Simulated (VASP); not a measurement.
# Zr (P6/mmm) in VASP: notebook, part 2 of 2

VASP 6.6.1. The steps go on from the part before.

### Step 4. Single point, r2SCAN+rVV10 (21.54 Å³/atom)

This run uses another cell than the first one, of 21.54 Å³/atom.

POSCAR reads:

```
Zr
1.0
    4.9159742503      0.0000000000      0.0000000000
   -2.4579871252      4.2573585851      0.0000000000
    0.0000000000      0.0000000000      3.0873332094
Zr
3
Direct
    0.6666666667      0.3333333333      0.5000000000
    0.3333333333      0.6666666667      0.5000000000
    0.0000000000      0.0000000000      0.0000000000
```

INCAR.step1 reads:

```
SYSTEM = Zr
PREC     = Accurate       ! precision mode
ENCUT    = 550            ! plane-wave cutoff, eV
ISMEAR   = 0              ! smearing method
SIGMA    = 0.1            ! smearing width, eV
LREAL    = .False.        ! projectors in reciprocal space
LASPH    = .True.         ! aspherical terms in the spheres
NELM     = 120            ! most SCF steps
NBANDS   = 25             ! bands
GGA      = PE             ! functional
ALGO     = Normal         ! electronic algorithm
EDIFF    = 1E-5           ! SCF threshold, eV
LWAVE    = .True.         ! write WAVECAR
LCHARG   = .False.        ! write CHGCAR
GGA_COMPAT= .False.
```

INCAR.step2 reads:

```
SYSTEM = Zr
PREC     = Accurate       ! precision mode
ENCUT    = 550            ! plane-wave cutoff, eV
EDIFF    = 1E-6           ! SCF threshold, eV
ISMEAR   = 0              ! smearing method
SIGMA    = 0.1            ! smearing width, eV
LREAL    = .False.        ! projectors in reciprocal space
LASPH    = .True.         ! aspherical terms in the spheres
NELM     = 120            ! most SCF steps
ALGO     = Normal         ! electronic algorithm
ISIF     = 2              ! what is computed and relaxed
LWAVE    = .False.        ! write WAVECAR
LCHARG   = .False.        ! write CHGCAR
METAGGA  = R2SCAN         ! meta-GGA
LMIXTAU  = .True.       
LUSE_VDW = .True.       
IVDW_NL  = 2            
BPARAM   = 11.95        
CPARAM   = 0.0093       
NBANDS   = 25             ! bands
ISTART   = 1            
GGA_COMPAT= .False.
```

KPOINTS reads:

```
Automatic mesh
0
Gamma
  12 12 14
  0 0 0
```

Potentials or basis: VASP PAW PBE potentials, release 64 (Zr_sv).

On the command line:

```bash
$ cat potpaw_PBE.64/Zr_sv/POTCAR > POTCAR
$ cp INCAR.step1 INCAR
$ mpirun -np 1 vasp_std > vasp.out
$ cp INCAR.step2 INCAR
$ mpirun -np 1 vasp_std > vasp.out
```

OUTCAR:

```text
SYSTEM = Zr
   PREC = Accurate
   ENCUT = 550
   EDIFF = 1E-6
   ISMEAR = 0
   LREAL = .False.
   LASPH = .True.
   NELM = 120
   ISIF = 2
   METAGGA = R2SCAN
   IVDW_NL = 2
   BPARAM = 11.95
   ISTART = 1

 ion  position               nearest neighbor table
   1  0.667  0.333  0.500-   2 2.84   2 2.84   2 2.84   3 3.23   3 3.23   3 3.23   3 3.23   3 3.23
                             3 3.23
   2  0.333  0.667  0.500-   1 2.84   1 2.84   1 2.84   3 3.23   3 3.23   3 3.23   3 3.23   3 3.23
                             3 3.23
   3  0.000  0.000  0.000-   1 3.23   2 3.23   1 3.23   2 3.23   1 3.23   1 3.23   2 3.23   2 3.23
                             1 3.23   1 3.23   2 3.23   2 3.23

  LATTYP: Found a hexagonal cell.
 ALAT       =     4.9159742503
 C/A-ratio  =     0.6280206226

  Lattice vectors:

 A1 = (   4.9159742503,   0.0000000000,   0.0000000000)
 A2 = (  -2.4579871252,   4.2573585851,   0.0000000000)
 A3 = (   0.0000000000,   0.0000000000,   3.0873332094)

Analysis of symmetry for initial positions (statically):
=====================================================================
 Subroutine PRICEL returns:
 Original cell was already a primitive cell.

 Routine SETGRP: Setting up the symmetry group for a
 hexagonal supercell.

 Subroutine GETGRP returns: Found 24 space group operations
 (whereof 24 operations were pure point group operations)
 out of a pool of 24 trial point group operations.

The static configuration has the point symmetry D_6h.

Analysis of symmetry for dynamics (positions and initial velocities):
=====================================================================
 Subroutine PRICEL returns:
 Original cell was already a primitive cell.

 Routine SETGRP: Setting up the symmetry group for a
 hexagonal supercell.

 Subroutine GETGRP returns: Found 24 space group operations
 (whereof 24 operations were pure point group operations)
 out of a pool of 24 trial point group operations.

The dynamic configuration has the point symmetry D_6h.

 Subroutine INISYM returns: Found 24 space group operations
 (whereof 24 operations are pure point group operations),
 and found     1 'primitive' translations

----------------------------------------------------------------------------------------

                                     Primitive cell

  volume of cell :      64.6150

  direct lattice vectors                    reciprocal lattice vectors
     4.915974250  0.000000000  0.000000000     0.203418478  0.117443713  0.000000000
    -2.457987125  4.257358585  0.000000000     0.000000000  0.234887426  0.000000000
     0.000000000  0.000000000  3.087333209     0.000000000  0.000000000  0.323904137

  length of vectors
     4.915974250  4.915974250  3.087333209     0.234887426  0.234887426  0.323904137

  position of ions in fractional coordinates (direct lattice)
     0.666666667  0.333333333  0.500000000
     0.333333333  0.666666667  0.500000000
     0.000000000  0.000000000  0.000000000

  ion indices of the primitive-cell ions
   primitive index   ion index
                 1           1
                 2           2
                 3           3

----------------------------------------------------------------------------------------

 KPOINTS: Automatic mesh

Automatic generation of k-mesh.
 Grid dimensions read from file:
 generate k-points for:   12   12   14

 Generating k-lattice:

  Cartesian coordinates                     Fractional coordinates (reciprocal lattice)
     0.016951540  0.009786976  0.000000000     0.083333333  0.000000000  0.000000000
     0.000000000  0.019573952  0.000000000     0.000000000  0.083333333  0.000000000
     0.000000000  0.000000000  0.023136010     0.000000000  0.000000000  0.071428571

  Length of vectors
     0.019573952  0.019573952  0.023136010

  Shift w.r.t. Gamma in fractional coordinates (k-lattice)
     0.000000000  0.000000000  0.000000000

 Subroutine IBZKPT returns following result:
 ===========================================

 Found    152 irreducible k-points:

 Following reciprocal coordinates:
            Coordinates               Weight
  0.000000  0.000000  0.000000      1.000000
  0.083333 -0.000000  0.000000      6.000000
  0.166667 -0.000000  0.000000      6.000000
  0.250000  0.000000  0.000000      6.000000
  0.333333  0.000000  0.000000      6.000000
  0.416667  0.000000  0.000000      6.000000
[... 16 lines left out ...]
  0.250000  0.000000  0.071429     12.000000
  0.333333  0.000000  0.071429     12.000000
 [... further k-points ...]
   k-points           NKPTS =    152   k-points in BZ     NKDIM =    152   number of bands    NBANDS=     25
   number of dos      NEDOS =    301   number of ions     NIONS =      3
   total plane-waves  NPLWV =  38400
   dimension x,y,z NGX =    40 NGY =   40 NGZ =   24
   dimension x,y,z NGXF=    80 NGYF=   80 NGZF=   48
   ions per type =               3
   NGX,Y,Z   is equivalent  to a cutoff of  13.53, 13.53, 12.92 a.u.
   NGXF,Y,Z  is equivalent  to a cutoff of  27.05, 27.05, 25.85 a.u.
 SYSTEM =  Zr
   PREC   = accura    normal or accurate (medium, high low for compatibility)
   ISTART =      1    job   : 0-new  1-cont  2-samecut
   ICHARG =      0    charge: 1-file 2-atom 10-const
   ISPIN  =      1    spin polarized calculation?
   LNONCOLLINEAR =      F non collinear calculations
   LSORBIT =      F    spin-orbit coupling
   LASPH  =      T    aspherical Exc in radial PAW
   ENCUT  =  550.0 eV  40.42 Ry    6.36 a.u.   9.40  9.40  5.90*2*pi/ulx,y,z
   NELM   =    120;   NELMIN=  2; NELMDL=  0     # of ELM steps
   EDIFF  = 0.1E-05   stopping-criterion for ELM
   LREAL  =      F    real-space projection
   EDIFFG = 0.1E-04   stopping-criterion for IOM
   NSW    =      0    number of steps for IOM
   IBRION =     -1    ionic relax: 0-MD 1-quasi-New 2-CG
   NFREE  =      0    steps in history (QN), initial steepest desc. (CG)
   ISIF   =      2    stress and relaxation
   ISYM   =      2    0-nonsym 1-usesym 2-fastsym
   POTIM  = 0.5000    time-step for ionic-motion
   TEBEG  =    0.0;   TEEND  =   0.0 temperature during run
   PSTRESS=    0.0 pullay stress
   NELECT =      36.0000    total number of electrons
   NUPDOWN=      -1.0000    fix difference up-down
   EMIN   =  10.00;   EMAX   =-10.00  energy-range for DOS
   EFERMI =   0.00;   METHOD = LEGACY
   ISMEAR =     0;   SIGMA  =   0.10  broadening in eV -4-tet -1-fermi 0-gaus
   EFERMI_NEDOS =   21; number of points for ismear=-14 and -15
   IALGO  =     38    algorithm
   IMIX   =      4    mixing-type and parameters
     AMIX     =   0.40;   BMIX     =  1.00
     AMIX_MAG =   1.60;   BMIX_MAG =  1.00
  volume/ion in A,a.u.               =      21.54       145.35
  Fermi-wavevector in a.u.,A,eV,Ry     =   1.347094  2.545638 24.689977  1.814662
  Thomas-Fermi vector in A             =   2.474873
   LORBIT       =      0    0 simple, 1 ext, 2 COOP (PROOUT), +10 PAW based schemes
   METAGGA = R2SCAN    functional components
   LHFCALC =     F    Hartree Fock is set to
   AEXX    =    0.0000 exact exchange contribution
   IVDW_NL    =     2    kernel type
   BPARAM     =11.9500
   IVDW    =     0    specifies the selected vdW correction
   LEPSILON=     F    determine dielectric tensor
   LRPA    =     F    only Hartree local field effects (RPA)
 non-spin polarized calculation
 Gauss-broadening in eV      SIGMA  =   0.10
  energy-cutoff  :      550.00
  volume of cell :       64.61
 maximum number of plane-waves:      1920
 NGX is ok and might be reduce to    40

 number of electron      36.0000000 magnetization

 Free energy of the ion-electron system (eV)
  ---------------------------------------------------
  ext. energy  EPLUGINS =         0.00000000
  ---------------------------------------------------
  free energy    TOTEN  =       -67.55852032 eV

  energy without entropy =      -67.54501942  energy(sigma->0) =      -67.55176987

 E-fermi :   9.8105     XC(G=0): -12.3731

 val. band max:        9.8063172206   @ k =   0.3333   0.1667   0.0000
 cond. band min:       9.8119573928   @ k =   0.3333   0.1667   0.3571
 fundamental gap:      0.0056401722
 Fermi energy:         9.8105326433

 k-point     1 :       0.0000    0.0000    0.0000
  band No.  band energies     occupation
      1     -40.6076      2.00000
      2     -40.3566      2.00000
      3     -40.1133      2.00000
      4     -18.2227      2.00000
      5     -18.2227      2.00000
      6     -18.1062      2.00000
[... 17 lines left out ...]
     24      12.2953      0.00000
     25      12.3571      0.00000
[... 621 lines left out ...]
      3     -40.1722      2.00000
      4     -18.5126      2.00000
      5     -18.2531      2.00000
      6     -17.7871      2.00000
[... 17 lines left out ...]
     24      12.9041      0.00000
     25      13.6579      0.00000

 [... further k-points ...]
[... 5 lines left out ...]
  --------------------------------------------------------------------------------------
  -------------------------------------------------------------------------------------
  Total        2.8430266      2.8430266      2.8092293     -0.0000000     -0.0000000      0.0000000
  in kB       70.4949777     70.4949777     69.6569475     -0.0000000     -0.0000000      0.0000000
  external PRESSURE =      70.2156343 kB  Pullay stress =       0.0000000 kB

 VOLUME and BASIS-vectors are now :
 -----------------------------------------------------------------------------
  energy-cutoff  :      550.00
  volume of cell :       64.61
      direct lattice vectors                 reciprocal lattice vectors
     4.915974250  0.000000000  0.000000000     0.203418478  0.117443713  0.000000000
    -2.457987125  4.257358585  0.000000000     0.000000000  0.234887426  0.000000000
     0.000000000  0.000000000  3.087333209     0.000000000  0.000000000  0.323904137

 POSITION                                       TOTAL-FORCE (eV/Angst)
 -----------------------------------------------------------------------------------
      2.45799      1.41912      1.54367         0.000000      0.000000     -0.000000
     -0.00000      2.83824      1.54367        -0.000000      0.000000      0.000000
      0.00000      0.00000      0.00000        -0.000000      0.000000      0.000000
 -----------------------------------------------------------------------------------
    total drift:                                0.000000      0.000000      0.000000

  FREE ENERGIE OF THE ION-ELECTRON SYSTEM (eV)
  ---------------------------------------------------
  free  energy   TOTEN  =       -67.5585203154 eV

  energy  without entropy=      -67.5450194158  energy(sigma->0) =      -67.55176987
```

Wall time 26 min (1 thread of Oxide Virtual Turin-like, shared host); peak memory 0.46 GiB.

Results:

```yaml
Free_energy: -67.5585 eV
Pressure: 7.0 GPa
Band_gap_on_the_k_mesh: zero (bands 18 and 19 overlap by 0.73 eV)
```

Levels at points of the mesh, in eV from the Fermi level:
```
           k point  band 14  band 15  band 16  band 17  band 18  band 19  band 20  band 21  band 22  band 23
(0.00, 0.00, 0.00)    -2.73    -0.61    -0.61    -0.53    -0.53    -0.09     1.08     1.90     1.90     2.48
(0.50, 0.00, 0.00)    -3.34    -3.23    -0.75    -0.64    -0.54    -0.02     0.87     1.20     1.80     2.65
(0.00, 0.00, 0.50)    -2.93    -2.26    -2.24    -2.24    -1.52     1.33     1.33     1.98     1.98     4.89
(0.50, 0.00, 0.50)    -2.59    -2.29    -1.78    -0.98    -0.62     0.34     1.05     1.44     1.71     3.31
```

Caveat: the cell stands under pressure; the PAW data sets were made with another functional, which shifts forces and pressure a little.

### Step 5. Overview

```tsv
cell	k mesh	gap on the mesh (eV)	pressure (GPa)
a = 5.033, b = 5.033, c = 3.132 Å, angles 90.0, 90.0, 120.0°, 3 atoms	6 × 6 × 6	none	0.1
a = 4.863, b = 4.863, c = 3.054 Å, angles 90.0, 90.0, 120.0°, 3 atoms	12 × 12 × 14	none	11.2
a = 4.916, b = 4.916, c = 3.087 Å, angles 90.0, 90.0, 120.0°, 3 atoms	12 × 12 × 14	none	7.0
```

Alike in all rows: task single point; level r2SCAN+rVV10; potentials or basis VASP PAW PBE potentials, release 64 (Zr_sv); no spin polarisation; cutoff (eV) 550; smearing gaussian 0.1 eV.

Caveats: the PAW data sets were made with another functional, which shifts forces and pressure a little; the cell stands under pressure (at least some runs).

Absolute energies hang on the potentials; compare differences alone.

The gap in the log of VASP goes by the Fermi energy; the results here count the filled bands.